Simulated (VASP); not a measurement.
# N in VASP: notebook

Runs on N. Level: PBE. Tasks: single point, relaxation of cell and atoms.

Everything below comes from runs of VASP 6.6.1. Logs are shortened: lines on timing, memory, paths and dates and some standing lists are left out, and cuts for length are marked.

## (1) The cell of the first run

The structure is cubic, space group Fd-3m (No. 227). The conventional cell has a = 4.184 Å, b = 4.184 Å, c = 4.184 Å, α = 90.00°, β = 90.00°, γ = 90.00°. N (site symmetry -43m) has 4 N at 1.81 Å within 2.4 Å.

## (2) Single point, PBE

Input file INCAR:

```
SYSTEM = N
ALGO     = Normal         ! electronic algorithm
EDIFF    = 1E-6           ! SCF threshold, eV
ENCUT    = 520            ! plane-wave cutoff, eV
GGA      = PE             ! functional
ISIF     = 2              ! what is computed and relaxed
ISMEAR   = -1             ! smearing method
LASPH    = .TRUE.         ! aspherical terms in the spheres
LCHARG   = .FALSE.        ! write CHGCAR
LREAL    = .FALSE.        ! projectors in reciprocal space
LWAVE    = .FALSE.        ! write WAVECAR
NBANDS   = 12             ! bands
NELM     = 60             ! most SCF steps
PREC     = Accurate       ! precision mode
SIGMA    = 0.08           ! smearing width, eV
```

Input file KPOINTS:

```
k-points
0
G
  10 10 10
  0 0 0
```

Input file POSCAR:

```
N
1.0
    0.0000000000      2.0920680405      2.0920680405
    2.0920680405      0.0000000000      2.0920680405
    2.0920680405      2.0920680405      0.0000000000
N
2
Direct
    0.0000000000      0.0000000000      0.0000000000
    0.2500000000      0.2500000000      0.2500000000
```

Potentials or basis: VASP PAW PBE potentials, release 64 (N).

Run with:

```sh
cat potpaw_PBE.64/N/POTCAR > POTCAR
mpirun -np 1 vasp_std > vasp.out
```

OUTCAR:

```text
SYSTEM = N
   EDIFF = 1E-6
   ENCUT = 520
   GGA = PE
   ISIF = 2
   ISMEAR = -1
   LASPH = .TRUE.
   LREAL = .FALSE.
   NELM = 60
   PREC = Accurate

 ion  position               nearest neighbor table
   1  0.000  0.000  0.000-
   2  0.250  0.250  0.250-

  LATTYP: Found a face centered cubic cell.
 ALAT       =     4.1841360810

  Lattice vectors:

 A1 = (   0.0000000000,   2.0920680405,   2.0920680405)
 A2 = (   2.0920680405,   0.0000000000,   2.0920680405)
 A3 = (   2.0920680405,   2.0920680405,   0.0000000000)

Analysis of symmetry for initial positions (statically):
=====================================================================
 Subroutine PRICEL returns:
 Original cell was already a primitive cell.

 Routine SETGRP: Setting up the symmetry group for a
 face centered cubic supercell.

 Subroutine GETGRP returns: Found 48 space group operations
 (whereof 24 operations were pure point group operations)
 out of a pool of 48 trial point group operations.

The static configuration has the point symmetry T_d .
 The point group associated with its full space group is O_h .

Analysis of symmetry for dynamics (positions and initial velocities):
=====================================================================
 Subroutine PRICEL returns:
 Original cell was already a primitive cell.

 Routine SETGRP: Setting up the symmetry group for a
 face centered cubic supercell.

 Subroutine GETGRP returns: Found 48 space group operations
 (whereof 24 operations were pure point group operations)
 out of a pool of 48 trial point group operations.

The dynamic configuration has the point symmetry T_d .
 The point group associated with its full space group is O_h .

 Subroutine INISYM returns: Found 48 space group operations
 (whereof 24 operations are pure point group operations),
 and found     1 'primitive' translations

----------------------------------------------------------------------------------------

                                     Primitive cell

  volume of cell :      18.3129

  direct lattice vectors                    reciprocal lattice vectors
     0.000000000  2.092068041  2.092068041    -0.238997963  0.238997963  0.238997963
     2.092068041  0.000000000  2.092068041     0.238997963 -0.238997963  0.238997963
     2.092068041  2.092068041  0.000000000     0.238997963  0.238997963 -0.238997963

  length of vectors
     2.958630996  2.958630996  2.958630996     0.413956615  0.413956615  0.413956615

  position of ions in fractional coordinates (direct lattice)
     0.000000000  0.000000000  0.000000000
     0.250000000  0.250000000  0.250000000

  ion indices of the primitive-cell ions
   primitive index   ion index
                 1           1
                 2           2

----------------------------------------------------------------------------------------

 KPOINTS: k-points

Automatic generation of k-mesh.
 Grid dimensions read from file:
 generate k-points for:   10   10   10

 Generating k-lattice:

  Cartesian coordinates                     Fractional coordinates (reciprocal lattice)
    -0.023899796  0.023899796  0.023899796     0.100000000  0.000000000  0.000000000
     0.023899796 -0.023899796  0.023899796     0.000000000  0.100000000  0.000000000
     0.023899796  0.023899796 -0.023899796     0.000000000  0.000000000  0.100000000

  Length of vectors
     0.041395661  0.041395661  0.041395661

  Shift w.r.t. Gamma in fractional coordinates (k-lattice)
     0.000000000  0.000000000  0.000000000

 Subroutine IBZKPT returns following result:
 ===========================================

 Found     47 irreducible k-points:

 Following reciprocal coordinates:
            Coordinates               Weight
  0.000000  0.000000  0.000000      1.000000
  0.100000  0.000000  0.000000      8.000000
  0.200000  0.000000  0.000000      8.000000
  0.300000  0.000000  0.000000      8.000000
  0.400000  0.000000  0.000000      8.000000
  0.500000  0.000000  0.000000      4.000000
[... 16 lines left out ...]
  0.300000  0.300000  0.000000      6.000000
  0.400000  0.300000  0.000000     24.000000
 [... further k-points ...]
   k-points           NKPTS =     47   k-points in BZ     NKDIM =     47   number of bands    NBANDS=     12
   number of dos      NEDOS =    301   number of ions     NIONS =      2
   total plane-waves  NPLWV =  13824
   dimension x,y,z NGX =    24 NGY =   24 NGZ =   24
   dimension x,y,z NGXF=    48 NGYF=   48 NGZF=   48
   ions per type =               2
   NGX,Y,Z   is equivalent  to a cutoff of  13.49, 13.49, 13.49 a.u.
   NGXF,Y,Z  is equivalent  to a cutoff of  26.97, 26.97, 26.97 a.u.
 SYSTEM =  N
   PREC   = accura    normal or accurate (medium, high low for compatibility)
   ISTART =      0    job   : 0-new  1-cont  2-samecut
   ICHARG =      2    charge: 1-file 2-atom 10-const
   ISPIN  =      1    spin polarized calculation?
   LNONCOLLINEAR =      F non collinear calculations
   LSORBIT =      F    spin-orbit coupling
   LASPH  =      T    aspherical Exc in radial PAW
   ENCUT  =  520.0 eV  38.22 Ry    6.18 a.u.   5.50  5.50  5.50*2*pi/ulx,y,z
   NELM   =     60;   NELMIN=  2; NELMDL= -5     # of ELM steps
   EDIFF  = 0.1E-05   stopping-criterion for ELM
   LREAL  =      F    real-space projection
   EDIFFG = 0.1E-04   stopping-criterion for IOM
   NSW    =      0    number of steps for IOM
   IBRION =     -1    ionic relax: 0-MD 1-quasi-New 2-CG
   NFREE  =      0    steps in history (QN), initial steepest desc. (CG)
   ISIF   =      2    stress and relaxation
   ISYM   =      2    0-nonsym 1-usesym 2-fastsym
   POTIM  = 0.5000    time-step for ionic-motion
   TEBEG  =    0.0;   TEEND  =   0.0 temperature during run
   PSTRESS=    0.0 pullay stress
   NELECT =      10.0000    total number of electrons
   NUPDOWN=      -1.0000    fix difference up-down
   EMIN   =  10.00;   EMAX   =-10.00  energy-range for DOS
   EFERMI =   0.00;   METHOD = LEGACY
   ISMEAR =    -1;   SIGMA  =   0.08  broadening in eV -4-tet -1-fermi 0-gaus
   EFERMI_NEDOS =   21; number of points for ismear=-14 and -15
   IALGO  =     38    algorithm
   IMIX   =      4    mixing-type and parameters
     AMIX     =   0.40;   BMIX     =  1.00
     AMIX_MAG =   1.60;   BMIX_MAG =  1.00
  volume/ion in A,a.u.               =       9.16        61.79
  Fermi-wavevector in a.u.,A,eV,Ry     =   1.338101  2.528645 24.361441  1.790515
  Thomas-Fermi vector in A             =   2.466598
   LORBIT       =      0    0 simple, 1 ext, 2 COOP (PROOUT), +10 PAW based schemes
   GGA     = PE    functional components
   LHFCALC =     F    Hartree Fock is set to
   AEXX    =    0.0000 exact exchange contribution
   IVDW    =     0    specifies the selected vdW correction
   LEPSILON=     F    determine dielectric tensor
   LRPA    =     F    only Hartree local field effects (RPA)
 non-spin polarized calculation
  energy-cutoff  :      520.00
  volume of cell :       18.31
 maximum number of plane-waves:       531
 NGX is ok and might be reduce to    24
   NGX = 11   NGY = 11   NGZ = 11

 number of electron      10.0000001 magnetization

 Free energy of the ion-electron system (eV)
  ---------------------------------------------------
  ext. energy  EPLUGINS =         0.00000000
  ---------------------------------------------------
  free energy    TOTEN  =       -10.40440291 eV

  energy without entropy =      -10.38033763  energy(sigma->0) =      -10.39237027

 E-fermi :   4.2938     XC(G=0): -10.9804

 val. band max:        4.2574017672   @ k =   0.5000   0.4000   0.0000
 cond. band min:       4.3324703787   @ k =   0.3000   0.2000   0.0000
 fundamental gap:      0.0750686115
 Fermi energy:         4.2938238957

 k-point     1 :       0.0000    0.0000    0.0000
  band No.  band energies     occupation
      1     -16.1442      2.00000
      2      -1.6999      2.00000
      3       0.7540      2.00000
      4       0.7540      2.00000
      5       0.7540      2.00000
      6       4.8653      0.00158
      7       4.8653      0.00158
      8       4.8653      0.00158
      9      15.2084      0.00000
     10      26.5782      0.00000
     11      26.5788      0.00000
     12      26.8492      0.00000

 k-point     2 :       0.1000    0.0000    0.0000
  band No.  band energies     occupation
      1     -15.9734      2.00000
      2      -2.7088      2.00000
      3       0.5623      2.00000
      4       0.5623      2.00000
      5       1.1635      2.00000
      6       5.1048      0.00008
      7       5.1048      0.00008
      8       5.1933      0.00003
      9      15.5608      0.00000
     10      24.7606      0.00000
     11      24.7606      0.00000
     12      25.6765      0.00000

 k-point     3 :       0.2000    0.0000    0.0000
  band No.  band energies     occupation
      1     -15.4749      2.00000
      2      -4.5720      2.00000
      3       0.1431      2.00000
      4       0.1431      2.00000
      5       1.3734      2.00000
      6       5.6351      0.00000
      7       5.6351      0.00000
      8       6.1837      0.00000
      9      16.3440      0.00000
     10      23.5886      0.00000
     11      23.5886      0.00000
     12      23.9393      0.00000
[... 286 lines left out ...]
 k-point    23 :       0.3000    0.3000    0.0000
  band No.  band energies     occupation
      1     -14.1517      2.00000
      2      -6.9662      2.00000
      3      -1.5577      2.00000
      4      -1.5577      2.00000
      5       3.7216      1.99844
      6       3.8298      1.99397
      7       7.9120      0.00000
      8       7.9120      0.00000
      9      17.5804      0.00000
     10      17.6752      0.00000
     11      29.0278      0.00000
     12      29.0279      0.00000

 k-point    24 :       0.4000    0.3000    0.0000
  band No.  band energies     occupation
      1     -13.3911      2.00000
      2      -8.1103      2.00000
      3      -2.1542      2.00000
      4      -1.8192      2.00000
      5       3.7518      1.99772
      6       4.2371      1.34038
      7       8.3271      0.00000
      8       8.3852      0.00000
      9      17.3238      0.00000
     10      17.7950      0.00000
     11      27.6530      0.00000
     12      28.5008      0.00000

 [... further k-points ...]

------------------------ aborting loop because EDIFF is reached ----------------------------------------

  FORCE on cell =-STRESS in cart. coord.  units (eV):
  Direction    XX          YY          ZZ          XY          YZ          ZX
  --------------------------------------------------------------------------------------
  -------------------------------------------------------------------------------------
  Total        0.0654379      0.0654379      0.0654379      0.0000000      0.0000000      0.0000000
  in kB        5.7250963      5.7250963      5.7250963      0.0000000      0.0000000      0.0000000
  external PRESSURE =       5.7250963 kB  Pullay stress =       0.0000000 kB

 VOLUME and BASIS-vectors are now :
 -----------------------------------------------------------------------------
  energy-cutoff  :      520.00
  volume of cell :       18.31
      direct lattice vectors                 reciprocal lattice vectors
     0.000000000  2.092068041  2.092068041    -0.238997963  0.238997963  0.238997963
     2.092068041  0.000000000  2.092068041     0.238997963 -0.238997963  0.238997963
     2.092068041  2.092068041  0.000000000     0.238997963  0.238997963 -0.238997963

 POSITION                                       TOTAL-FORCE (eV/Angst)
 -----------------------------------------------------------------------------------
      0.00000      0.00000      0.00000         0.000000     -0.000000      0.000000
      1.04603      1.04603      1.04603        -0.000000      0.000000     -0.000000
 -----------------------------------------------------------------------------------
    total drift:                               -0.000000      0.000000      0.000000

  FREE ENERGIE OF THE ION-ELECTRON SYSTEM (eV)
  ---------------------------------------------------
  free  energy   TOTEN  =       -10.4044029070 eV

  energy  without entropy=      -10.3803376347  energy(sigma->0) =      -10.39237027
```

Wall time 13 s (1 thread of Intel Xeon 8259CL, shared host); peak memory 0.13 GiB.

Results:

```yaml
Free_energy: -10.4044 eV
Pressure: 0.6 GPa
Band_gap_on_the_k_mesh: zero (bands 5 and 6 overlap by 1.54 eV)
```

## (3) Single point, PBE

Input file INCAR:

```
  PREC = Accurate
  ENCUT = 520
  EDIFF = 1E-6
  ISMEAR = -1
  SIGMA = 0.08
  LREAL = F
  LASPH = T
  NELM = 100
  ALGO = Normal
  ISIF = 2
  LWAVE = F
  LCHARG = F
  GGA = PE
  NBANDS = 12
```

Input file KPOINTS:

```
regular mesh
0
Gamma
  13 13 13
```

POSCAR is that of step 2.

Potentials or basis: VASP PAW PBE potentials, release 64 (N).

Run with:

```sh
cat potpaw_PBE.64/N/POTCAR > POTCAR
mpirun -np 1 vasp_std > vasp.out
```

It took 26 s on 1 thread of Intel Xeon 8259CL, shared host; peak memory 0.14 GiB.

It converged, with:

- Free energy: -10.4172 eV
- Pressure: 0.0 GPa
- Band gap on the k mesh: zero (bands 5 and 6 overlap by 1.30 eV)

Levels at points of the mesh, in eV from the Fermi level:
```tsv
k point	band 1	band 2	band 3	band 4	band 5	band 6	band 7	band 8	band 9	band 10
(0.00, 0.00, 0.00)	-20.49	-6.04	-3.59	-3.59	-3.59	0.52	0.52	0.52	10.87	22.24
```

## (4) Single point, PBE

Input file INCAR:

```
PREC     = Accurate       # precision mode
ENCUT    = 520            # plane-wave cutoff, eV
EDIFF    = 1E-6           # SCF threshold, eV
ISMEAR   = -1             # smearing method
SIGMA    = 0.08           # smearing width, eV
LREAL    = False          # projectors in reciprocal space
LASPH    = True           # aspherical terms in the spheres
NELM     = 100            # most SCF steps
ALGO     = Normal         # electronic algorithm
ISIF     = 2              # what is computed and relaxed
LWAVE    = False          # write WAVECAR
LCHARG   = False          # write CHGCAR
GGA      = PE             # functional
NBANDS   = 12             # bands
```

Input file KPOINTS:

```
Automatic mesh
0
Gamma
  18 18 18
```

POSCAR is that of step 3.

Run with:

```sh
cat potpaw_PBE.64/N/POTCAR > POTCAR
mpirun -np 1 vasp_std > vasp.out
```

Run time: 51 s. Hardware: 1 thread of Intel Xeon 8259CL, shared host; peak memory 0.15 GiB.

Results (log left out):

| Quantity | Value |
| --- | --- |
| Free energy | -10.4106 eV |
| Pressure | 0.4 GPa |
| Band gap on the k mesh | zero (bands 5 and 6 overlap by 1.68 eV) |

Levels at points of the mesh, in eV from the Fermi level:
| k point | band 3 | band 4 | band 5 | band 6 | band 7 | band 8 |
| --- | --- | --- | --- | --- | --- | --- |
| (0.00, 0.00, 0.00) | -3.58 | -3.58 | -3.58 | 0.53 | 0.53 | 0.53 |
| (0.50, 0.00, 0.00) | -5.00 | -5.00 | -3.36 | 2.27 | 2.27 | 4.66 |
| (0.50, 0.50, 0.00) | -6.66 | -6.66 | -0.64 | -0.64 | 4.84 | 4.84 |

## (5) Single point, PBE (z stretched by +4 % at fixed volume)

Input file INCAR:

```
SYSTEM = N
PREC     = Accurate       ! precision mode
ENCUT    = 520            ! plane-wave cutoff, eV
EDIFF    = 1E-6           ! SCF threshold, eV
ISMEAR   = -1             ! smearing method
SIGMA    = 0.08           ! smearing width, eV
LREAL    = .FALSE.        ! projectors in reciprocal space
LASPH    = .TRUE.         ! aspherical terms in the spheres
NELM     = 80             ! most SCF steps
ALGO     = Normal         ! electronic algorithm
ISIF     = 2              ! what is computed and relaxed
LWAVE    = .FALSE.        ! write WAVECAR
LCHARG   = .FALSE.        ! write CHGCAR
GGA      = PE             ! functional
NBANDS   = 12             ! bands
```

Input file KPOINTS:

```
regular mesh
0
G
  13 13 13
  0 0 0
```

Input file POSCAR:

```
N
1.0
    0.0000000000      2.0514414928      2.1757507621
    2.0514414928      0.0000000000      2.1757507621
    2.0514414928      2.0514414928      0.0000000000
N
2
Direct
    0.0000000000      0.0000000000      0.0000000000
    0.2500000000      0.2500000000      0.2500000000
```

Run with:

```sh
cat potpaw_PBE.64/N/POTCAR > POTCAR
mpirun -np 1 vasp_std > vasp.out
```

Run time: 45 s. Hardware: 1 thread of Intel Xeon 8259CL, shared host; peak memory 0.15 GiB.

It converged, with:

| Property | Result |
| --- | --- |
| Free energy | -10.4252 eV |
| Pressure | -0.6 GPa |
| Band gap on the k mesh | zero (bands 5 and 6 overlap by 1.56 eV) |

Stress tensor (GPa, compression positive):
```
-2.08  0.00  0.00
 0.00 -2.08  0.00
 0.00  0.00  2.35
```

Levels at points of the mesh, in eV from the Fermi level:
```tsv
k point	band 2	band 3	band 4	band 5	band 6	band 7	band 8	band 9
(0.00, 0.00, 0.00)	-6.10	-4.00	-3.41	-3.41	0.35	0.35	0.85	10.88
```

Caveat: the cell differs from its parent crystal (z stretched by +4 % at fixed volume).

## (6) Relaxation of cell and atoms, PBE

This run uses another cell than the first one, of 11.12 Å³/atom.

Input file INCAR:

```
  PREC = Accurate
  ENCUT = 600
  EDIFF = 1E-6
  ISMEAR = -1
  SIGMA = 0.08
  LREAL = False
  LASPH = True
  NELM = 60
  ALGO = Normal
  ISIF = 3
  LWAVE = False
  LCHARG = False
  GGA = PE
  IBRION = 2
  NSW = 100
  EDIFFG = -0.005
```

Input file KPOINTS:

```
Automatic mesh
0
Gamma
  13 13 13
```

Input file POSCAR:

```
N
1.0
    0.0000000000      2.2322827293      2.2322827293
    2.2322827293      0.0000000000      2.2322827293
    2.2322827293      2.2322827293      0.0000000000
N
2
Direct
    0.0000000000      0.0000000000      0.0000000000
    0.2500000000      0.2500000000      0.2500000000
```

Potentials or basis: VASP PAW PBE potentials, release 64 (N).

Run with:

```sh
cat potpaw_PBE.64/N/POTCAR > POTCAR
mpirun -np 1 vasp_std > vasp.out
```

Run time: 2.4 min. Hardware: 1 thread of Intel Xeon 8259CL, shared host; peak memory 0.16 GiB.

The run converged. Its results:

```yaml
Free_energy: -10.4374 eV
Relaxed_volume: 9.13 Å³/atom
Relaxed_cell: a = 2.955 Å, b = 2.955 Å, c = 2.955 Å, α = 60.00°, β = 60.00°, γ = 60.00°
Space_group_after_relaxing_to_0.1_Å: Fd-3m (No. 227)
Energy_gained_by_relaxing: 158.2 meV/atom
Ionic_steps: 16
Pressure_after_relaxing: 0.1 GPa
Band_gap_on_the_k_mesh: zero (bands 5 and 6 overlap by 1.31 eV)
```

Step by step:
| step | energy change (eV) | largest force (eV/Å) | pressure (GPa) | volume (Å³) |
| --- | --- | --- | --- | --- |
| 1 | 0.0000 | 0.0000 | -21.71 | 22.25 |
| 2 | -0.3089 | 0.0000 | 4.78 | 17.74 |
| 3 | -0.3164 | 0.0000 | 0.16 | 18.24 |
| 4 | -0.3164 | 0.0000 | -0.49 | 18.31 |
| 5 | -0.3164 | 0.0000 | -0.50 | 18.31 |
| 6 | -0.3164 | 0.0000 | -0.50 | 18.31 |
| 7 | -0.3164 | 0.0000 | -0.44 | 18.31 |
| 8 | -0.3164 | 0.0000 | -0.44 | 18.31 |
| 9 | -0.3164 | 0.0000 | -0.44 | 18.31 |
| 10 | -0.3164 | 0.0000 | -0.44 | 18.31 |
| 11 | -0.3164 | 0.0000 | -0.44 | 18.31 |
| 12 | -0.3164 | 0.0000 | -0.44 | 18.31 |
| 13 | -0.3164 | 0.0000 | -0.43 | 18.30 |
| 14 | -0.3164 | 0.0000 | -0.32 | 18.29 |
| 15 | -0.3164 | 0.0000 | -0.19 | 18.28 |
| 16 | -0.3164 | 0.0000 | 0.06 | 18.25 |

Final structure:
```xyz
2
Lattice="0.0000 2.0897 2.0897 2.0897 0.0000 2.0897 2.0897 2.0897 0.0000" Properties=species:S:1:pos:R:3 pbc="T T T"
N     0.0000    0.0000    0.0000
N     1.0449    1.0449    1.0449
```

Levels at points of the mesh, in eV from the Fermi level:
```
           k point  band 3  band 4  band 5  band 6  band 7  band 8
(0.00, 0.00, 0.00)   -3.61   -3.61   -3.61    0.52    0.52    0.52
```

Caveat: the volume moved by over 15 % at a fixed basis, so the end points are rough.

## (7) The runs side by side

```csv
task,cell,k mesh,cutoff (eV),gap on the mesh (eV),pressure (GPa)
single point,"a = 2.959 Å, angles 60.0°, 2 atoms",10 × 10 × 10,520,none,0.6
single point,"a = 2.959 Å, angles 60.0°, 2 atoms",13 × 13 × 13,520,none,0.0
single point,"a = 2.959 Å, angles 60.0°, 2 atoms",18 × 18 × 18,520,none,0.4
single point,"a = 2.990, b = 2.990, c = 2.901 Å, angles 61.0, 61.0, 58.0°, 2 atoms",13 × 13 × 13,520,none,-0.6
relaxation of cell and atoms,"relaxed from a = 3.157 Å, angles 60.0°, 2 atoms",13 × 13 × 13,600,none,0.1
```

Alike in all rows: level PBE; potentials or basis VASP PAW PBE potentials, release 64 (N); no spin polarisation; smearing fermi-dirac 0.08 eV.

Caveats: the volume moved by over 15 % at a fixed basis, so the end points are rough (at least some runs).

Absolute energies hang on the potentials; compare differences alone.
